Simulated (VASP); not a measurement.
# MgSe (F-43m) in VASP: G0W0 quasiparticle levels with PBE

Aim: the G0W0 quasiparticle levels of MgSe with PBE.

Everything below comes from runs of VASP 6.6.1. Logs are shortened: lines on timing, memory, paths and dates and some standing lists are left out, and cuts for length are marked.

**1. The cell of the first run**

Symmetry: F-43m, No. 216, cubic system. The conventional cell has a = 5.947 Å, b = 5.947 Å, c = 5.947 Å, α = 90.00°, β = 90.00°, γ = 90.00°. Mg (site symmetry -43m) has 4 Se at 2.58 Å within 3.4 Å. Within 3.4 Å of Se (site symmetry -43m) lie 4 Mg at 2.58 Å.

**2. G0W0 quasiparticle levels, PBE**

File POSCAR:

```
MgSe
1.0
    0.0000000000      2.9735414862      2.9735414862
    2.9735414862      0.0000000000      2.9735414862
    2.9735414862      2.9735414862      0.0000000000
Mg Se
1 1
Direct
    0.0000000000      0.0000000000      0.0000000000
    0.2500000000      0.2500000000      0.2500000000
```

File INCAR.step1:

```
  PREC = Accurate
  ENCUT = 500
  EDIFF = 1E-8
  ISMEAR = 0
  SIGMA = 0.01
  LREAL = F
  LASPH = T
  NELM = 80
  ALGO = Normal
  LWAVE = T
  LCHARG = F
  GGA = PE
```

File INCAR.step2:

```
  PREC = Accurate
  ENCUT = 500
  EDIFF = 1E-8
  ISMEAR = 0
  SIGMA = 0.01
  LREAL = F
  LASPH = T
  NELM = 1
  ALGO = Exact
  LWAVE = T
  LCHARG = F
  GGA = PE
  NBANDS = 123
  LOPTICS = T
  ISTART = 1
```

File INCAR.step3:

```
  PREC = Accurate
  ENCUT = 500
  EDIFF = 1E-8
  ISMEAR = 0
  SIGMA = 0.01
  LREAL = F
  LASPH = T
  ALGO = EVGW0
  LWAVE = F
  LCHARG = F
  GGA = PE
  NELMGW = 1
  NBANDS = 123
  ENCUTGW = 100.0
  NOMEGA = 96
  PRECFOCK = Fast
  ISTART = 1
  NBANDSGW = 12
  OMEGAMAX = 20
```

File KPOINTS:

```
Automatic mesh
0
Gamma
  6 6 6
```

Potentials or basis: VASP PAW PBE potentials, release 64 (Mg_GW, Se_GW).

Command:

```console
$ cat potpaw_PBE.64/Mg_GW/POTCAR potpaw_PBE.64/Se_GW/POTCAR > POTCAR
$ cp INCAR.step1 INCAR
$ mpirun -np 1 vasp_std > vasp.out
$ cp INCAR.step2 INCAR
$ mpirun -np 1 vasp_std > vasp.out
$ cp INCAR.step3 INCAR
$ mpirun -np 1 vasp_std > vasp.out
```

OUTCAR:

```text
PREC = Accurate
   ENCUT = 500
   EDIFF = 1E-8
   ISMEAR = 0
   LREAL = F
   LASPH = T
   GGA = PE
   NELMGW = 1
   ENCUTGW = 100.0
   PRECFOCK = Fast
   ISTART = 1

 ion  position               nearest neighbor table
   1  0.000  0.000  0.000-   2 2.58   2 2.58   2 2.58   2 2.58
   2  0.250  0.250  0.250-   1 2.58   1 2.58   1 2.58   1 2.58

  LATTYP: Found a face centered cubic cell.
 ALAT       =     5.9470829724

  Lattice vectors:

 A1 = (   0.0000000000,   2.9735414862,   2.9735414862)
 A2 = (   2.9735414862,   0.0000000000,   2.9735414862)
 A3 = (   2.9735414862,   2.9735414862,   0.0000000000)

Analysis of symmetry for initial positions (statically):
=====================================================================
 Subroutine PRICEL returns:
 Original cell was already a primitive cell.

 Routine SETGRP: Setting up the symmetry group for a
 face centered cubic supercell.

 Subroutine GETGRP returns: Found 24 space group operations
 (whereof 24 operations were pure point group operations)
 out of a pool of 48 trial point group operations.

The static configuration has the point symmetry T_d .

Analysis of symmetry for dynamics (positions and initial velocities):
=====================================================================
 Subroutine PRICEL returns:
 Original cell was already a primitive cell.

 Routine SETGRP: Setting up the symmetry group for a
 face centered cubic supercell.

 Subroutine GETGRP returns: Found 24 space group operations
 (whereof 24 operations were pure point group operations)
 out of a pool of 48 trial point group operations.

The dynamic configuration has the point symmetry T_d .

 Subroutine INISYM returns: Found 24 space group operations
 (whereof 24 operations are pure point group operations),
 and found     1 'primitive' translations

----------------------------------------------------------------------------------------

[... 80 lines left out ...]
   LASPH  =      T    aspherical Exc in radial PAW
   ENCUT  =  500.0 eV  36.75 Ry    6.06 a.u.   7.67  7.67  7.67*2*pi/ulx,y,z
   NELM   =     60;   NELMIN=  2; NELMDL=  0     # of ELM steps
   EDIFF  = 0.1E-07   stopping-criterion for ELM
   LREAL  =      F    real-space projection
   EDIFFG = 0.1E-06   stopping-criterion for IOM
   NSW    =      0    number of steps for IOM
   IBRION =     -1    ionic relax: 0-MD 1-quasi-New 2-CG
   NFREE  =      0    steps in history (QN), initial steepest desc. (CG)
   ISIF   =      0    stress and relaxation
   ISYM   =      3    0-nonsym 1-usesym 2-fastsym
   POTIM  = 0.5000    time-step for ionic-motion
   TEBEG  =    0.0;   TEEND  =   0.0 temperature during run
   PSTRESS=    0.0 pullay stress
   NELECT =       8.0000    total number of electrons
   NUPDOWN=      -1.0000    fix difference up-down
   EMIN   =  10.00;   EMAX   =-10.00  energy-range for DOS
   EFERMI =   0.00;   METHOD = LEGACY
   ISMEAR =     0;   SIGMA  =   0.01  broadening in eV -4-tet -1-fermi 0-gaus
   EFERMI_NEDOS =   21; number of points for ismear=-14 and -15
   IALGO  =     38    algorithm
   IMIX   =      4    mixing-type and parameters
     AMIX     =   0.40;   BMIX     =  1.00
     AMIX_MAG =   1.60;   BMIX_MAG =  1.00
  volume/ion in A,a.u.               =      26.29       177.43
  Fermi-wavevector in a.u.,A,eV,Ry     =   0.873952  1.651529 10.392018  0.763792
  Thomas-Fermi vector in A             =   1.993415
   LORBIT       =      0    0 simple, 1 ext, 2 COOP (PROOUT), +10 PAW based schemes
   GGA     = PE    functional components
   LHFCALC =     T    Hartree Fock is set to
   PRECFOCK=fast      Normal, Fast or Accurate (Low or Medium for compatibility)
   ENCUT4O =  -1.0   cutoff for four orbital integrals eV
   NKREDX  =     1    reduce k-point grid by
   NKREDY  =     1    reduce k-point grid by
   NKREDZ  =     1    reduce k-point grid by
   AEXX    =    1.0000 exact exchange contribution
   HFSCREEN=    0.0000 screening length (either q_TF or 0.3 A-1)
   HFSCREENC=   0.0000 screening length for correlation (either q_TF or 0.3 A-1)
   ENCUTFOCK=  -1.0 apply spherical cutoff to Coloumb kernel
   IVDW    =     0    specifies the selected vdW correction
   LEPSILON=     F    determine dielectric tensor
   LRPA    =     F    only Hartree local field effects (RPA)
   LRPAFORCE           =     F    calculate RPA forces
   ENCUTGW             = 100.0    cutoff for response function in eV
   ENCUTGWSOFT         =  80.0    soft cutoff for Coulomb kernel in GW response function in eV
   ENCUTLF             =  -1.0    cutoff for local field effects
   NELMGW              =     1    number of iterations in solving QP/BSE equation
   NELMHF              =     1    number of iterations in the inner HF iteration
   NKREDLFX            =     1    NKREDLFY  =   1   NKREDLFZ  =   1
 non-spin polarized calculation
 Gauss-broadening in eV      SIGMA  =   0.01
  energy-cutoff  :      500.00
  volume of cell :       52.58
 maximum number of plane-waves:      1363
 NGX is ok and might be reduce to    32
  NGX = 18; NGY = 18; NGZ = 18
   NGX = 15   NGY = 15   NGZ = 15
 maximum number of plane-waves:       129
 NGX is ok and might be reduce to    18

 QP shifts <psi_nk| G(iteration)W_0 |psi_nk>: iteration 1
 for sc-GW calculations column KS-energies equals QP-energies in previous step
 and V_xc(KS)=  KS-energies - (<T + V_ion + V_H > + <T+V_H+V_ion>^1  + <V_x>^1)

 k-point   1 :       0.0000    0.0000    0.0000
  band No.  KS-energies  QP-energies   sigma(KS)   V_xc(KS)     V^pw_x(r,r')   Z            occupation Imag(sigma)

      1     -10.9339     -11.6513     -13.2859     -12.2600     -19.7062       0.6993       2.0000       1.2657
      2       0.6690      -0.3017     -13.1005     -11.8348     -14.6490       0.7669       2.0000       0.0434
      3       0.6690      -0.3017     -13.1005     -11.8348     -14.6490       0.7669       2.0000       0.0434
      4       0.6690      -0.3017     -13.1005     -11.8348     -14.6490       0.7669       2.0000       0.0434
      5       3.2981       3.7828      -7.3777      -7.9801      -4.3154       0.8046       0.0000      -0.0498
      6       7.7790       8.3618      -7.3497      -8.0983      -3.4926       0.7786       0.0000      -0.0759
      7       7.7790       8.3618      -7.3497      -8.0983      -3.4926       0.7786       0.0000      -0.0759
      8       7.7790       8.3618      -7.3497      -8.0983      -3.4926       0.7786       0.0000      -0.0759
      9      10.9552      11.5236      -7.7256      -8.4721      -3.3867       0.7615       0.0000      -0.1443
     10      10.9552      11.5236      -7.7256      -8.4721      -3.3867       0.7615       0.0000      -0.1443
     11      12.3254      12.5948      -6.3097      -6.6701      -1.5394       0.7476       0.0000      -0.2530
     12      13.2012      13.2940      -6.5053      -6.6281      -1.5539       0.7561       0.0000      -0.4531
[... 228 lines left out ...]
      1     -10.1907     -10.7527     -13.7440     -12.9253     -19.9794       0.6864       2.0000       1.0879
      2      -1.9827      -3.1166     -11.6331     -10.0813     -13.9435       0.7307       2.0000       0.0858
      3      -0.9582      -2.0861     -12.0550     -10.5483     -14.0241       0.7486       2.0000       0.0634
      4      -0.6587      -1.7605     -12.0515     -10.5901     -13.8922       0.7540       2.0000       0.0571
      5       5.2415       5.5507      -6.9859      -7.3753      -3.6069       0.7940       0.0000      -0.0608
      6       6.7908       7.3803      -7.6565      -8.4054      -4.0452       0.7870       0.0000      -0.0673
      7       9.1208       9.6045      -7.2620      -7.9041      -2.9505       0.7533       0.0000      -0.1218
      8       9.5263      10.1070      -8.1991      -8.9695      -3.9938       0.7537       0.0000      -0.1153
      9      12.0942      12.5335      -7.7857      -8.3928      -2.6588       0.7234       0.0000      -0.3179
     10      13.6064      13.9527      -7.7356      -8.2034      -2.6124       0.7403       0.0000      -0.4169
     11      14.1398      14.8430      -8.8714      -9.8067      -3.8041       0.7518       0.0000      -0.4059
     12      14.7678      15.4250      -8.3277      -9.1931      -3.2468       0.7595       0.0000      -0.4992
```

OUTCAR.step1:

```text
PREC = Accurate
   ENCUT = 500
   EDIFF = 1E-8
   ISMEAR = 0
   LREAL = F
   LASPH = T
[... 385 lines left out ...]
 -----------------------------------------------------------------------------------
      0.00000      0.00000      0.00000        -0.000000     -0.000000     -0.000000
      1.48677      1.48677      1.48677         0.000000      0.000000      0.000000
 -----------------------------------------------------------------------------------
    total drift:                               -0.000000     -0.000000     -0.000000

  FREE ENERGIE OF THE ION-ELECTRON SYSTEM (eV)
  ---------------------------------------------------
  free  energy   TOTEN  =        -7.5165546760 eV

  energy  without entropy=       -7.5165546760  energy(sigma->0) =       -7.51655468
```

OUTCAR.step2:

```text
PREC = Accurate
   ENCUT = 500
   EDIFF = 1E-8
   ISMEAR = 0
   LREAL = F
[... 849 lines left out ...]
     0.00000     5.17058     5.17058     5.17058     0.00000    -0.00000    -0.00000
     1.31613     5.43751     5.43751     5.43751     0.00000    -0.00000    -0.00000
     2.63227     6.05065     6.05065     6.05065     0.00000    -0.00000    -0.00000
     3.94840     5.78319     5.78319     5.78319     0.00000    -0.00000    -0.00000
     5.26454     9.91742     9.91742     9.91742     0.00000     0.00000    -0.00000
     6.58067     3.77576     3.77576     3.77576    -0.00000    -0.00000     0.00000
[... 92 lines left out ...]
   128.98116     0.98702     0.98702     0.98702     0.00000     0.00000     0.00000
   130.29729     0.98729     0.98729     0.98729     0.00000     0.00000     0.00000
```

Wall time 6.6 min (1 thread of Intel Xeon 6975P-C (Granite Rapids), shared host); peak memory 0.88 GiB.

Results:

* Quasiparticle gap: 4.08 eV
* Least direct quasiparticle gap: 4.08 eV
* Band gap of the starting levels on the mesh: 2.63 eV
* Least direct gap of the starting levels on the mesh: 2.63 eV

Caveat: bands, screening cutoff and mesh are small and nothing is extrapolated, so the quasiparticle values aren't converged; the structure was generated, so it needn't be the stable form of MgSe.
